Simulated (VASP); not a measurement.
The system is Pt.

```
Pt
1.0
    -1.58422    1.58422    1.58422
     1.58422   -1.58422    1.58422
     1.58422    1.58422   -1.58422
Pt
1
Direct
  0.00000 0.00000 0.00000
```

This isn't the form of Pt at room conditions, which is fcc.

| Property | Result |
| --- | --- |
| Program | VASP 6.6.1 |
| Task | relaxation of cell and atoms |
| Functional | PBE-based screened hybrid with 25 % exact exchange |
| Potentials or basis | VASP PAW PBE potentials, release 64 (Pt) |
| Cutoff | 600 eV |
| k mesh | 6 × 6 × 6 |
| Occupations | fermi-dirac, width 0.05 eV |
| Spin | no spin polarisation |

At the start: pressure -7.9 GPa; volume 15.90 Å³/atom.

**Question.** How do energy, volume and symmetry change on relaxing?

**Answer.** Over 4 steps the energy falls by 13.1 meV/atom and the volume is 15.39 Å³/atom (-3.2 %); space group Im-3m (No. 229, to 0.1 Å) before and after.

Step by step:
| step | energy change (eV) | largest force (eV/Å) | pressure (GPa) | volume (Å³) |
| --- | --- | --- | --- | --- |
| 1 | 0.0000 | 0.0000 | -7.91 | 15.90 |
| 2 | 0.0822 | 0.0000 | 27.21 | 14.16 |
| 3 | -0.0131 | 0.0000 | -0.24 | 15.41 |
| 4 | -0.0131 | 0.0000 | -0.05 | 15.39 |

Final structure:
```
Pt
1.0
    -1.56707    1.56707    1.56707
     1.56707   -1.56707    1.56707
     1.56707    1.56707   -1.56707
Pt
1
Cartesian
  0.0000 0.0000 0.0000
```

Caveat: the k points lie up to 0.47 Å⁻¹ apart in the final cell, too coarse for converged energies and pressures of a metal; the PAW data sets were made with another functional, which shifts forces and pressure a little.

Time and hardware: a run of the VASP calculation behind this took 56 min of wall time on one MPI rank of AMD EPYC 7R43 (Zen 3). The command was `mpirun -np 1 vasp_std > vasp.out`. The host was shared with other jobs, which can slow a run.
